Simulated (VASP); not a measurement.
Input of a VASP 6.6.1 run:

Contents of INCAR:

```
SYSTEM = BP
ALGO = Normal ; EDIFF = 1E-6
ENCUT = 520 ; GGA = PE
ISIF = 2 ; ISMEAR = 0
LASPH = .True. ; LCHARG = .False.
LREAL = .False. ; LWAVE = .False.
NBANDS = 11 ; NELM = 80
PREC = Accurate ; SIGMA = 0.05
```

KPOINTS

```
k-points
0
Gamma
  10 10 10
  0 0 0
```

POSCAR

```
BP
1.0
    0.0198537500      2.2690000000      2.2690000000
    2.2888537500      0.0000000000      2.2888537500
    2.2690000000      2.2690000000      0.0198537500
B P
1 1
Direct
    0.0000000000      0.0000000000      0.0000000000
    0.7500000000      0.7500000000      0.7500000000
```

Potentials or basis: VASP PAW PBE potentials, release 64 (B, P).

The run is started by

```console
$ cat potpaw_PBE.64/B/POTCAR potpaw_PBE.64/P/POTCAR > POTCAR
$ mpirun -np 1 vasp_std > vasp.out
```

What does it give for the pressure?

1.0 GPa.

Estimate the largest force.

0.128 eV/Å.

Stress tensor (GPa, compression positive):
```
 0.98  0.00 -3.62
 0.00  0.93  0.00
-3.62  0.00  0.98
```

Caveat: the cell differs from its parent crystal (strain +0.0175 x Voigt [0, 0, 0, 0, 1, 0]).

Run time: the PBE single point behind this (2 atoms in its input) took 86 s on one MPI rank of AMD EPYC 7R13. The host was shared with other jobs, which can slow a run.
